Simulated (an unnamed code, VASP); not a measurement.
**Two plane-wave programs on MoSe**

```xyz
2
Lattice="0.0000 2.9636 2.9636 2.9636 0.0000 2.9636 2.9636 2.9636 0.0000" Properties=species:S:1:pos:R:3 pbc="T T T"
Mo    0.0000    0.0000    0.0000
Se    1.4818    1.4818    1.4818
```

Alike in both runs: task single point; functional PBEsol; k mesh 14 × 14 × 14; occupations gaussian, width 0.1 eV; collinear spin.

|  | VASP | unnamed code |
| --- | --- | --- |
| version | VASP 6.6.1 | unnamed code |
| potentials or method | VASP PAW PBE potentials, release 64 (Mo_sv, Se) | scalar-relativistic, plane waves, PAW |
| plane-wave cutoff (eV) | 500 | 420 |
| valence electrons in the cell | 20 | 30 |

The unnamed code gave:

| Quantity | Value |
| --- | --- |
| gap on the k mesh at the Fermi level (eV) | none |
| pressure (GPa) | -12.9 |
| net moment per atom (μB) | 0.67 |
| size of the moment on the site where the two differ most (μB) | 0.98 |

Problem. Estimate VASP's values.

Solution. gap on the k mesh at the Fermi level (eV): none; pressure (GPa): -12.8; net moment per atom (μB): 0.67; size of the moment on the site where the two differ most (μB): 1.17.

VASP's potentials were made for PBE, not for PBEsol. Site moments also hang on the region over which each program counts them. A gap of «none» marks a metal or a gap that the smearing closes. VASP's potentials hold 20 valence electrons a cell and the unnamed code's 30, so a difference there can come from the potentials and not from the codes.

Time and hardware:

|  | VASP | unnamed code |
| --- | --- | --- |
| wall time | not given | 74 s |
| run on | 1 core | 1 thread |
| processor | virtual AMD Turin | Intel Xeon at 2.5 GHz (Skylake/Cascade Lake) |
| launch command | `mpirun -np 1 vasp_std > vasp.out` | `dft run input.yaml --threads 1 --pin off --max-ram 2560MiB --backend cpu --events-out ev --progress --plain --runs-dir out` |

Each time is that of a single run on a shared host, so it is rough. A time includes anything else that the run computed. The unnamed code was a development build.
